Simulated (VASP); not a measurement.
# MoN2 (R3m) in VASP: relaxation of shape and atoms at fixed volume with PBE+D4

Aim: the relaxation of shape and atoms at fixed volume of MoN2 with PBE+D4.

All numbers are computed with VASP 6.6.1; they aren't measurements. Logs are shortened: lines on timing, memory, paths and dates and some standing lists are left out, and cuts for length are marked.

### Step 1. The cell of the first run

The structure is trigonal, space group R3m (No. 160). The conventional cell has a = 3.111 Å, b = 3.111 Å, c = 11.938 Å, α = 90.00°, β = 90.00°, γ = 120.00°. Mo (site symmetry 3m) has 6 N at 1.99 to 2.16 Å within 2.6 Å. N (site symmetry 3m) has 4 N at 2.07 to 2.62 Å and 4 Mo at 2.16 to 2.78 Å within 2.8 Å. N (site symmetry 3m) has 3 Mo at 1.99 Å and 4 N at 2.07 to 2.62 Å within 2.7 Å.

### Step 2. Relaxation of shape and atoms at fixed volume, PBE+D4 (11.12 Å³/atom)

Input file INCAR:

```
SYSTEM = MoN2
PREC = Accurate ; ENCUT = 600
EDIFF = 1E-7 ; ISMEAR = 0
SIGMA = 0.1 ; LREAL = .False.
LASPH = .True. ; NELM = 120
ALGO = Normal ; ISIF = 4
LWAVE = .False. ; LCHARG = .False.
GGA = PE ; IVDW = 13
IBRION = 2 ; NSW = 50
EDIFFG = -0.01 ; GGA_COMPAT = .False.
NELMIN = 4
```

Input file KPOINTS:

```
Automatic mesh
0
Gamma
  18 18 18
  0 0 0
```

Input file POSCAR:

```
MoN2
1.0
    1.5556799542      0.8981722391      3.9793706828
   -1.5556799542      0.8981722391      3.9793706828
    0.0000000000     -1.7963444819      3.9793706820
Mo N
1 2
Direct
    1.0070099277      0.0070099277      0.0070099277
    0.2399836236      0.2399836236      0.2399836236
    0.4130064487      0.4130064487      0.4130064487
```

Potentials or basis: VASP PAW PBE potentials, release 64 (Mo_sv, N).

On the command line:

```
$ cat potpaw_PBE.64/Mo_sv/POTCAR potpaw_PBE.64/N/POTCAR > POTCAR
$ mpirun -np 1 vasp_std > vasp.out
```

OUTCAR:

```text
SYSTEM = MoN2
   PREC = Accurate
   ENCUT = 600
   EDIFF = 1E-7
   ISMEAR = 0
   LREAL = .False.
   LASPH = .True.
   NELM = 120
   ISIF = 4
   GGA = PE
   IVDW = 13
   IBRION = 2
   NSW = 50
   EDIFFG = -0.01
   NELMIN = 4

 ion  position               nearest neighbor table
   1  0.007  0.007  0.007-   3 1.99   3 1.99   3 1.99   2 2.16   2 2.16   2 2.16
   2  0.240  0.240  0.240-   1 2.16   1 2.16   1 2.16
   3  0.413  0.413  0.413-   1 1.99   1 1.99   1 1.99

  LATTYP: Found a trigonal (rhomboedric) cell.
 ALAT       =     4.3660330418
 COS(alpha) =     0.7460802565

  Lattice vectors:

 A1 = (   1.5556799542,   0.8981722391,   3.9793706828)
 A2 = (  -1.5556799542,   0.8981722391,   3.9793706828)
 A3 = (   0.0000000000,  -1.7963444819,   3.9793706820)

Analysis of symmetry for initial positions (statically):
=====================================================================
 Subroutine PRICEL returns:
 Original cell was already a primitive cell.

 Routine SETGRP: Setting up the symmetry group for a
 trigonal (rhombohedral) supercell.

 Subroutine GETGRP returns: Found  6 space group operations
 (whereof  6 operations were pure point group operations)
 out of a pool of 12 trial point group operations.

The static configuration has the point symmetry C_3v.

Analysis of symmetry for dynamics (positions and initial velocities):
=====================================================================
 Subroutine PRICEL returns:
 Original cell was already a primitive cell.

 Routine SETGRP: Setting up the symmetry group for a
 trigonal (rhombohedral) supercell.

 Subroutine GETGRP returns: Found  6 space group operations
 (whereof  6 operations were pure point group operations)
 out of a pool of 12 trial point group operations.

The dynamic configuration has the point symmetry C_3v.

 Subroutine INISYM returns: Found  6 space group operations
 (whereof  6 operations are pure point group operations),
 and found     1 'primitive' translations

----------------------------------------------------------------------------------------

                                     Primitive cell

  volume of cell :      33.3615

  direct lattice vectors                    reciprocal lattice vectors
     1.555679954  0.898172239  3.979370683     0.321402869  0.185562033  0.083765339
    -1.555679954  0.898172239  3.979370683    -0.321402869  0.185562033  0.083765339
     0.000000000 -1.796344482  3.979370682     0.000000000 -0.371124066  0.083765339

  length of vectors
     4.366033042  4.366033042  4.366033042     0.380459859  0.380459859  0.380459859

  position of ions in fractional coordinates (direct lattice)
     0.007009928  0.007009928  0.007009928
     0.239983624  0.239983624  0.239983624
     0.413006449  0.413006449  0.413006449

  ion indices of the primitive-cell ions
   primitive index   ion index
                 1           1
                 2           2
                 3           3

----------------------------------------------------------------------------------------

 KPOINTS: Automatic mesh

Automatic generation of k-mesh.
 Grid dimensions read from file:
 generate k-points for:   18   18   18

 Generating k-lattice:

  Cartesian coordinates                     Fractional coordinates (reciprocal lattice)
     0.017855715  0.010309002  0.004653630     0.055555556  0.000000000  0.000000000
    -0.017855715  0.010309002  0.004653630     0.000000000  0.055555556  0.000000000
     0.000000000 -0.020618004  0.004653630     0.000000000  0.000000000  0.055555556

  Length of vectors
     0.021136659  0.021136659  0.021136659

  Shift w.r.t. Gamma in fractional coordinates (k-lattice)
     0.000000000  0.000000000  0.000000000

 Subroutine IBZKPT returns following result:
 ===========================================

 Found    580 irreducible k-points:

 Following reciprocal coordinates:
            Coordinates               Weight
  0.000000  0.000000  0.000000      1.000000
  0.055556  0.000000 -0.000000      6.000000
  0.111111  0.000000 -0.000000      6.000000
  0.166667  0.000000 -0.000000      6.000000
  0.222222  0.000000 -0.000000      6.000000
  0.277778  0.000000 -0.000000      6.000000
[... 16 lines left out ...]
 -0.277778  0.055556  0.000000     12.000000
 -0.222222  0.055556  0.000000     12.000000
 [... further k-points ...]
   k-points           NKPTS =    580   k-points in BZ     NKDIM =    580   number of bands    NBANDS=     16
   number of dos      NEDOS =    301   number of ions     NIONS =      3
   total plane-waves  NPLWV =  46656
   dimension x,y,z NGX =    36 NGY =   36 NGZ =   36
   dimension x,y,z NGXF=    72 NGYF=   72 NGZF=   72
   ions per type =               1   2
   NGX,Y,Z   is equivalent  to a cutoff of  13.71, 13.71, 13.71 a.u.
   NGXF,Y,Z  is equivalent  to a cutoff of  27.42, 27.42, 27.42 a.u.
 SYSTEM =  MoN2
   PREC   = accura    normal or accurate (medium, high low for compatibility)
   ISTART =      0    job   : 0-new  1-cont  2-samecut
   ICHARG =      2    charge: 1-file 2-atom 10-const
   ISPIN  =      1    spin polarized calculation?
   LNONCOLLINEAR =      F non collinear calculations
   LSORBIT =      F    spin-orbit coupling
   LASPH  =      T    aspherical Exc in radial PAW
   ENCUT  =  600.0 eV  44.10 Ry    6.64 a.u.   8.72  8.72  8.72*2*pi/ulx,y,z
   NELM   =    120;   NELMIN=  4; NELMDL= -5     # of ELM steps
   EDIFF  = 0.1E-06   stopping-criterion for ELM
   LREAL  =      F    real-space projection
   EDIFFG = -.1E-01   stopping-criterion for IOM
   NSW    =     50    number of steps for IOM
   IBRION =      2    ionic relax: 0-MD 1-quasi-New 2-CG
   NFREE  =      1    steps in history (QN), initial steepest desc. (CG)
   ISIF   =      4    stress and relaxation
   ISYM   =      2    0-nonsym 1-usesym 2-fastsym
   POTIM  = 0.5000    time-step for ionic-motion
   TEBEG  =    0.0;   TEEND  =   0.0 temperature during run
   PSTRESS=    0.0 pullay stress
   NELECT =      24.0000    total number of electrons
   NUPDOWN=      -1.0000    fix difference up-down
   EMIN   =  10.00;   EMAX   =-10.00  energy-range for DOS
   EFERMI =   0.00;   METHOD = LEGACY
   ISMEAR =     0;   SIGMA  =   0.10  broadening in eV -4-tet -1-fermi 0-gaus
   EFERMI_NEDOS =   21; number of points for ismear=-14 and -15
   IALGO  =     38    algorithm
   IMIX   =      4    mixing-type and parameters
     AMIX     =   0.40;   BMIX     =  1.00
     AMIX_MAG =   1.60;   BMIX_MAG =  1.00
  volume/ion in A,a.u.               =      11.12        75.04
  Fermi-wavevector in a.u.,A,eV,Ry     =   1.466887  2.772015 29.276448  2.151758
  Thomas-Fermi vector in A             =   2.582571
   LORBIT       =      0    0 simple, 1 ext, 2 COOP (PROOUT), +10 PAW based schemes
   GGA     = PE    functional components
   LHFCALC =     F    Hartree Fock is set to
   AEXX    =    0.0000 exact exchange contribution
   IVDW    =    13    specifies the selected vdW correction
   LEPSILON=     F    determine dielectric tensor
   LRPA    =     F    only Hartree local field effects (RPA)
 conjugate gradient relaxation of ions
 non-spin polarized calculation
 Gauss-broadening in eV      SIGMA  =   0.10
  energy-cutoff  :      600.00
  volume of cell :       33.36
 maximum number of plane-waves:      1144
   NGX = 17   NGY = 17   NGZ = 17

--------------------------------------- Ionic step        1  -------------------------------------------

 number of electron      24.0000001 magnetization

 Free energy of the ion-electron system (eV)
  ---------------------------------------------------
  ext. energy  EPLUGINS =         0.00000000
  ---------------------------------------------------
  free energy    TOTEN  =       -26.27986658 eV

  energy without entropy =      -26.27443022  energy(sigma->0) =      -26.27714840

------------------------ aborting loop because EDIFF is reached ----------------------------------------

  DFT-D4 for vdW energy calculation

  Edisp (eV):   -0.95702

  FORCE on cell =-STRESS in cart. coord.  units (eV):
  Direction    XX          YY          ZZ          XY          YZ          ZX
  --------------------------------------------------------------------------------------
  -------------------------------------------------------------------------------------
  Total      -2.22888    -2.22888    -1.77302     0.00000    -0.00000     0.00000
  in kB    -107.04136  -107.04136   -85.14880     0.00000    -0.00000     0.00000
  external pressure =      -99.74 kB  Pullay stress =        0.00 kB
[... 227 lines left out ...]
  energy  without entropy=      -27.2439921261  energy(sigma->0) =      -27.24657870

--------------------------------------- Ionic step        7  -------------------------------------------

 number of electron      24.0000000 magnetization

 Free energy of the ion-electron system (eV)
  ---------------------------------------------------
  ext. energy  EPLUGINS =         0.00000000
  ---------------------------------------------------
  free energy    TOTEN  =       -26.29140029 eV

  energy without entropy =      -26.28616901  energy(sigma->0) =      -26.28878465

 E-fermi :   8.0171     XC(G=0): -11.9743

 val. band max:        8.0114210980   @ k =   0.3333   0.2778   0.1111
 cond. band min:       8.0386671360   @ k =  -0.4444   0.1667   0.0000
 fundamental gap:      0.0272460380
 Fermi energy:         8.0171256214

 k-point     1 :       0.0000    0.0000    0.0000
  band No.  band energies     occupation
      1     -54.0768      2.00000
      2     -28.1107      2.00000
      3     -28.0096      2.00000
      4     -28.0096      2.00000
      5      -9.2115      2.00000
      6      -4.3561      2.00000
[... 8 lines left out ...]
     15      10.7037      0.00000
     16      12.6691      0.00000
[... 420 lines left out ...]
  band No.  band energies     occupation
      1     -54.0439      2.00000
      2     -28.3338      2.00000
      3     -28.0841      2.00000
      4     -28.0562      2.00000
      5      -8.4353      2.00000
      6      -4.8897      2.00000
[... 8 lines left out ...]
     15      11.2597      0.00000
     16      12.2189      0.00000

 [... further k-points ...]

------------------------ aborting loop because EDIFF is reached ----------------------------------------

  DFT-D4 for vdW energy calculation

  Edisp (eV):   -0.95792

  FORCE on cell =-STRESS in cart. coord.  units (eV):
  Direction    XX          YY          ZZ          XY          YZ          ZX
  --------------------------------------------------------------------------------------
  -------------------------------------------------------------------------------------
  Total      -1.13372    -1.13372    -1.12261     0.00000     0.00000     0.00000
  in kB     -54.44664   -54.44664   -53.91321     0.00000     0.00000     0.00000
  external pressure =      -54.27 kB  Pullay stress =        0.00 kB
[... 18 lines left out ...]
  FREE ENERGIE OF THE ION-ELECTRON SYSTEM (eV)
  ---------------------------------------------------
  free  energy   TOTEN  =       -27.2493199732 eV

  energy  without entropy=      -27.2440886956  energy(sigma->0) =      -27.24670433

 reached required accuracy - stopping structural energy minimisation
```

Run time: 69 min. Hardware: 1 thread of AMD EPYC 7R13, shared host; peak memory 0.49 GiB.

What came out:

| Quantity | Value |
| --- | --- |
| Free energy | -27.2493 eV |
| Energy gained by relaxing | 4.1 meV/atom |
| Ionic steps | 7 |
| Pressure after relaxing | -5.4 GPa |
| Largest force after relaxing | 0.007 eV/Å |
| Band gap on the k mesh | zero (bands 12 and 13 overlap by 2.42 eV) |
| Dispersion energy per atom | -0.319 eV |

Forces in eV/Å, atoms in the order of the input:
```
Mo   0.000  0.000 -0.007
N    0.000  0.000  0.007
N    0.000  0.000  0.000
```

The path:
```csv
step,energy change (eV),largest force (eV/Å),pressure (GPa),volume (Å³)
1,0.0000,0.4147,-9.97,33.36
2,-0.0091,0.1360,-7.06,33.36
3,-0.0092,0.1698,-6.63,33.36
4,-0.0110,0.0448,-6.09,33.36
5,-0.0113,0.0724,-5.79,33.36
6,-0.0123,0.0216,-5.56,33.36
7,-0.0124,0.0072,-5.43,33.36
```

Final structure:
```yaml
crystal:
  lattice:
    - [1.54178, 0.89014, 4.05147]
    - [-1.54178, 0.89014, 4.05147]
    - [0.00000, -1.78029, 4.05147]
  atoms:
    - { symbol: Mo, position: [0.00631, 0.00631, 0.00631] }
    - { symbol: N, position: [0.24227, 0.24227, 0.24227] }
    - { symbol: N, position: [0.41141, 0.41141, 0.41141] }
```
